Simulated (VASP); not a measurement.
The system is SiSbTe3.

```
CELL_PARAMETERS angstrom
5.32006 0.00000 0.00000
-2.66003 4.60731 0.00000
0.00000 0.00000 6.23192
ATOMIC_POSITIONS crystal
Si 0.00000 0.00000 0.50000
Sb 0.33333 0.66667 0.00000
Te 0.66667 0.33333 0.27032
Te 0.66667 0.33333 0.72968
Te 0.00000 0.00000 0.00000
```

The cell was generated, and may not be a known phase.

| Quantity | Value |
| --- | --- |
| Program | VASP 6.6.1 |
| Task | relaxation of cell and atoms |
| Functional | PBE |
| Potentials or basis | VASP PAW PBE potentials, release 64 (Si, Sb, Te) |
| Cutoff | 500 eV |
| k mesh | 12 × 12 × 6 |
| Occupations | gaussian, width 0.1 eV |
| Spin | no spin polarisation |

At the start: pressure -0.0 GPa; volume 30.55 Å³/atom.

How do energy, volume and symmetry change on relaxing?

Over 51 steps the energy falls by 87.8 meV/atom and the volume is 37.74 Å³/atom (+23.5 %); space group P-6m2 (No. 187, to 0.1 Å) before and after.

The path:
| step | energy change (eV) | largest force (eV/Å) | pressure (GPa) | volume (Å³) |
| --- | --- | --- | --- | --- |
| 1 | 0.0000 | 0.0357 | -0.02 | 152.75 |
| 3 | -0.0223 | 0.2092 | -0.09 | 152.49 |
| 5 | -0.0318 | 0.0513 | 0.52 | 150.98 |
| 7 | -0.0399 | 0.0186 | -0.08 | 153.79 |
| 9 | -0.0443 | 0.0304 | -0.22 | 154.94 |
| 11 | -0.0976 | 0.1164 | 0.46 | 157.09 |
| 13 | -0.1553 | 0.1375 | 4.08 | 158.05 |
| 15 | -0.2000 | 0.1304 | 3.09 | 158.17 |
| 17 | -0.2010 | 0.1548 | 3.17 | 158.45 |
| 19 | -0.2018 | 0.1630 | 3.18 | 158.57 |
| 21 | -0.2083 | 0.1764 | 3.10 | 158.94 |
| 23 | -0.2327 | 0.2302 | 2.77 | 160.41 |
| 25 | -0.3083 | 0.4205 | 1.58 | 166.37 |
| 27 | -0.3493 | 0.9733 | -1.47 | 191.32 |
| 29 | -0.3946 | 0.6324 | -0.39 | 181.13 |
| 31 | -0.4257 | 0.0569 | -0.30 | 184.19 |
| 33 | -0.4290 | 0.0232 | -0.10 | 183.56 |
| 35 | -0.4310 | 0.0674 | 0.23 | 182.66 |
| 37 | -0.4335 | 0.1026 | 0.16 | 183.49 |
| 39 | -0.4361 | 0.1264 | -0.17 | 186.62 |
| 41 | -0.4377 | 0.0232 | -0.03 | 187.15 |
| 43 | -0.4384 | 0.0027 | 0.08 | 187.12 |
| 45 | -0.4386 | 0.0455 | -0.01 | 187.83 |
| 47 | -0.4387 | 0.0313 | -0.04 | 188.34 |
| 49 | -0.4388 | 0.0111 | -0.02 | 188.76 |
| 51 | -0.4389 | 0.0024 | 0.00 | 188.70 |

Final structure:
```
Si Sb Te
1.0
     4.89492    0.00000    0.00000
    -2.44746    4.23912    0.00000
     0.00000    0.00000    9.09404
Si Sb Te
1 1 3
Direct
  0.00000 0.00000 0.50000
  0.33333 0.66667 0.00000
  0.66667 0.33333 0.34807
  0.66667 0.33333 0.65193
  0.00000 0.00000 0.00000
```

Caveat: the volume moved by over 15 % at a fixed basis, so the end points are rough; this functional lacks dispersion, which binds layers or chains, so the pressure and a relaxed spacing across them are unreliable; an odd number of electrons without spin polarisation forces a metal; a magnetic or distorted state may lie lower.

The PBE cell relaxation behind this (5 atoms in its input) took 8.6 min on 8 MPI ranks of Intel Xeon 6975P-C (Granite Rapids). Command: `mpirun -np 8 vasp_std > vasp.out`. The host was shared with other jobs.
